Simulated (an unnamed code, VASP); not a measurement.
# One calculation of NaB, two programs

```xyz
2
Lattice="-0.0491 2.7653 2.6301 2.6486 -0.0261 2.6071 2.6306 2.7242 -0.0081" Properties=species:S:1:pos:R:3 pbc="T T T"
Na   -0.0170    2.7570    2.6053
B     2.5944    2.7998    2.5616
```

Alike in both runs: task single point; functional PBE; k mesh 6 × 6 × 6; occupations fermi-dirac, width 0.15 eV; no spin polarisation.

```csv
,VASP,unnamed code
version,VASP 6.6.1,unnamed code
potentials or method,"VASP PAW PBE potentials, release 64 (Na_pv, B), cutoff 520 eV","plane waves, PAW"
valence electrons in the cell,10,12
```

VASP gave:

```
pressure (GPa)                                                : 0.7
traceless stress, the component that is largest in VASP (GPa) : -1.90
rms of the force components (eV/Å)                            : 0.118
```

**Question.** Estimate the unnamed code's values.

**Answer.** Pressure (GPa): 0.6; traceless stress, the component that is largest in VASP (GPa): -1.89; rms of the force components (eV/Å): 0.117.

Atom by atom the forces differ by 0.000 eV/Å (rms over components). With one functional, cell and mesh, what is left measures potentials, basis and numerics. VASP's potentials hold 10 valence electrons a cell and the unnamed code's 12, so a difference there can come from the potentials and not from the codes. The unnamed code's warnings: stress scf threshold loose.

Run times:

- unnamed code: 3.3 s of wall time on 1 thread of an Arm Neoverse V2.

Each run was timed once on a shared host, so it is rough. A time includes anything else that the run computed. The unnamed code was a development build. These times show the scale of the cost.
